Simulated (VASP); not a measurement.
Runs of VASP 6.6.1 on C. The structure is that of space group Fd-3m (No. 227), or close to it. The cells are those of the table. 

| cell | k mesh | smearing | gap on the mesh (eV) | pressure (GPa) |
| --- | --- | --- | --- | --- |
| a = 2.446 Å, angles 60.0°, 2 atoms | 12 × 12 × 12 | gaussian 0.02 eV | 4.36 | 33.4 |
| a = 2.570 Å, angles 60.0°, 2 atoms | 12 × 12 × 12 | gaussian 0.02 eV | 3.99 | -33.8 |
| a = 2.498 Å, angles 60.0°, 2 atoms | 10 × 10 × 10 | gaussian 0.1 eV | 4.20 | (b) |
| a = 2.420 Å, angles 60.0°, 2 atoms | 12 × 12 × 12 | gaussian 0.02 eV | 4.44 | 53.5 |
| a = 2.546 Å, angles 60.0°, 2 atoms | 12 × 12 × 12 | gaussian 0.02 eV | (c) | (a) |

Alike in all rows: level LDA; potentials or basis VASP PAW LDA potentials, release 64 (C); no spin polarisation; cutoff (eV) 600.

Question: Estimate the missing entries.

Answer: (a) -23.8; (b) 0.7; (c) 4.05.

Caveats: the cell stands under pressure (at least some runs); the cell stands under tension (at least some runs).

A k mesh can miss the band edges.

Run times: 5 timed runs behind this (LDA single point; inputs of 2 atoms) took 4.1 to 7.7 s of wall time each (median 6.4 s), on one MPI rank of Intel Xeon (Emerald Rapids) or Intel Xeon 8481C. Launch command: `mpirun -np 1 vasp_std > vasp.out`. The hosts were shared with other jobs.
